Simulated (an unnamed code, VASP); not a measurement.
Two plane-wave programs on LiF

```xyz
6
Lattice="2.7775 1.6036 2.2847 -2.7775 1.6036 2.2847 0.0000 -3.2072 2.2847" Properties=species:S:1:pos:R:3 pbc="T T T"
Li    0.0000   -1.6036    1.1423
Li    1.3888    0.8018    1.1423
Li   -1.3888    0.8018    1.1423
F     0.0000    1.6036    2.2847
F    -1.3888   -0.8018    2.2847
F     1.3888   -0.8018    2.2847
```

Alike in both runs: functional PBE; k mesh 6 × 6 × 6; occupations gaussian, width 0.1 eV; no spin polarisation.

The unnamed code relaxed the structure, and its values are those at the end. VASP's run is a single point on that final structure, the one shown.

```csv
,VASP,unnamed code
version,VASP 6.6.1,unnamed code
potentials or method,"VASP PAW PBE potentials, release 64 (Li_sv, F)","scalar-relativistic, plane waves, PAW"
plane-wave cutoff (eV),520,420
valence electrons in the cell,30,30
```

VASP gave:

```
gap on the k mesh at the Fermi level (eV) : 3.33
least direct gap on the mesh (eV)         : 3.33
```

Task: What did the unnamed code give for the same quantities?

Result: gap on the k mesh at the Fermi level (eV): 3.35; least direct gap on the mesh (eV): 3.35.

Noted on VASP's run: the cutoff is under 1.25 times that of the potentials, so the pressure is a little rough.

Time and hardware:

|  | unnamed code | VASP |
| --- | --- | --- |
| wall time | 78 s | not given |
| run on | 1 thread | 1 core |
| processor | Intel Xeon at 2.5 GHz (Skylake/Cascade Lake) | AMD EPYC 7R13 (Zen 3) |
| launch command | `dft run input.yaml --threads 1 --pin off --max-ram 2560MiB --backend cpu --events-out ev --progress --plain --runs-dir out` | `mpirun -np 1 vasp_std > vasp.out` |

Each time is that of a single run on a host shared with other jobs, which can slow it. The unnamed code's time covers its whole relaxation, of 16 steps. The unnamed code was a development build.
